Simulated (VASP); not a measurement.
CoO: single point with r2SCAN+U

The system is CoO.

```
Co O
1.0
     0.00000    2.13150    2.13150
     2.13150    0.00000    2.13150
     2.13150    2.13150    0.00000
Co O
1 1
Cartesian
  0.0000 0.0000 0.0000
  2.1315 2.1315 2.1315
```

| Item | Value |
| --- | --- |
| Program | VASP 6.6.1 |
| Task | single point |
| Functional | r2SCAN |
| Potentials or basis | VASP PAW PBE potentials, release 64 (Co, O) |
| Cutoff | 660 eV |
| k mesh | 8 × 8 × 8 |
| Occupations | gaussian, width 0.05 eV |
| Spin | collinear spin, ferromagnetic start |
| Starting moments | [2.92, 0.21] μB |
| Hubbard terms | Co d U = 4.0 eV |

- Pressure: -8.0 GPa
- Band gap on the k mesh: zero (filled and empty bands overlap)
- Net moment: 3.00 μB per cell
- Site moments: Co +2.80; O +0.22 μB
- Valence electrons inside the program's atomic spheres: Co 7.79; O 5.04

Levels at points of the mesh, in eV from the Fermi level:
Spin up:
```
           k point  band 7  band 8  band 9  band 10  band 11  band 12
(0.00, 0.00, 0.00)   -2.50   -2.50   -2.50     2.06    18.11    18.11
(0.50, 0.00, 0.00)   -3.19   -0.52   -0.52     6.22    10.63    14.71
(0.50, 0.50, 0.00)   -3.98   -3.75   -3.75     6.94    11.28    11.66
```
Spin down:
```
           k point  band 2  band 3  band 4  band 5  band 6  band 7  band 8  band 9  band 10  band 11
(0.00, 0.00, 0.00)   -1.94   -1.94   -1.94   -1.14   -1.14   -1.14    2.79    3.28     3.28    18.46
(0.50, 0.00, 0.00)   -7.13   -3.63   -3.63   -0.08   -0.08    0.21    5.58    5.58     6.65    11.71
(0.50, 0.50, 0.00)   -5.86   -3.24   -3.24   -2.16    0.01    0.01    3.83    4.19     8.13    11.94
```

Eigenvalues of the final occupation matrices:
```
    site  spin  trace               eigenvalues
site 1 d     1   4.95  0.97 0.97 0.97 1.02 1.02
site 1 d     2   2.19  0.11 0.11 0.66 0.66 0.66
```

It took 2.4 min on 1 thread of Intel Xeon 8481C, on a shared host, peak memory 0.2 GiB.

Caveat: the cell stands under tension; the PAW data sets were made with another functional, which shifts forces and pressure a little; a cell with one magnetic atom can't hold antiferromagnetic order, which such compounds often take. The state reached can hang on the start; a lower one may exist.
